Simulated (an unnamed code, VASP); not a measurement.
# Two plane-wave programs on MoRu2

The input INCAR:

```
ALGO     = Normal         # electronic algorithm
EDIFF    = 1E-7           # SCF threshold, eV
EDIFFG   = -0.04          # ionic threshold
ENCUT    = 500            # plane-wave cutoff, eV
GGA      = PE             # functional
GGA_COMPAT= False        
IBRION   = 2              # ionic algorithm
ISIF     = 3              # what is computed and relaxed
ISMEAR   = 0              # smearing method
LASPH    = True           # aspherical terms in the spheres
LCHARG   = False          # write CHGCAR
LREAL    = False          # projectors in reciprocal space
LWAVE    = False          # write WAVECAR
NELM     = 120            # most SCF steps
NELMIN   = 4            
NSW      = 90             # ionic steps
PREC     = Accurate       # precision mode
SIGMA    = 0.1            # smearing width, eV
```

The input KPOINTS:

```
k-points
0
Gamma
  6 6 6
```

Contents of POSCAR:

```
MoRu2
1.0
    0.0000000000      2.6586378600      2.6586378600
    2.6586378600      0.0000000000      2.6586378600
    2.6586378600      2.6586378600      0.0000000000
Mo Ru
1 2
Direct
    0.0000000000      0.0000000000      0.0000000000
    0.2500000000      0.2500000000      0.2500000000
    0.7500000000      0.7500000000      0.7500000000
```

Input for the unnamed code:

```yaml
crystal:
  lattice:
    - [0.0, 2.65863786, 2.65863786]
    - [2.65863786, 0.0, 2.65863786]
    - [2.65863786, 2.65863786, 0.0]
  atoms:
    - { symbol: Mo, position: [0.0, 0.0, 0.0] }
    - { symbol: Ru, position: [0.25, 0.25, 0.25] }
    - { symbol: Ru, position: [0.75, 0.75, 0.75] }
basis:
  ecutwfc: 420
kpoints:
  mp_grid: { grid: [6, 6, 6] }
hamiltonian:
  xc: pbe
scf:
  occupations: { method: gaussian, width: 0.1 }
  lower_state_search: "off"
output:
  forces: true
  stress: true
  eigenvalues: true
relax:
  adjacent_minimum: "off"
  f_tol: 0.04
  max_steps: 70
  cell: { stress_tol: 0.4 }
```

Change from the starting cell: species swapped into the ErH2 type (Fm-3m, No. 225).

Alike in both runs: task relaxation of cell and atoms; functional PBE; k mesh 6 × 6 × 6; occupations gaussian, width 0.1 eV; no spin polarisation.

|  | VASP | unnamed code |
| --- | --- | --- |
| version | VASP 6.6.1 | unnamed code |
| potentials or method | VASP PAW PBE potentials, release 64 (Mo_sv, Ru_pv), cutoff 500 eV | scalar-relativistic, plane waves, PAW |
| valence electrons in the cell | 42 | 46 |

The unnamed code gave:

```
gap on the k mesh at the Fermi level, each at its own relaxed structure (eV) : none
relaxed volume (Å³/atom)                                                     : 16.93
relaxed cell length with the largest relative difference (Å)                 : 4.156
```

**Question.** Which values does VASP return?

**Answer.** gap on the k mesh at the Fermi level, each at its own relaxed structure (eV): none; relaxed volume (Å³/atom): 16.91; relaxed cell length with the largest relative difference (Å): 4.156.

A gap of «none» marks a metal or a gap that the smearing closes. VASP's potentials hold 42 valence electrons a cell and the unnamed code's 46, so a difference there can come from the potentials and not from the codes.

Noted on VASP's run: the volume moved by over 15 %.

Run times:

|  | unnamed code | VASP |
| --- | --- | --- |
| wall time | 8.9 s | not given |
| run on | 1 thread | 1 core |
| processor | Arm Neoverse V2 | Intel Xeon Platinum 8488C (Sapphire Rapids) |
| launch command | `dft run input.yaml --threads 1 --pin off --max-ram 2048MiB --backend cpu --events-out ev --progress --plain --runs-dir out` | `mpirun -np 1 vasp_std > vasp.out` |

Each time is that of a single run on a shared host, so it is rough. The unnamed code's time covers its whole relaxation, of 8 steps. The unnamed code was a development build. These times show the scale of the cost.
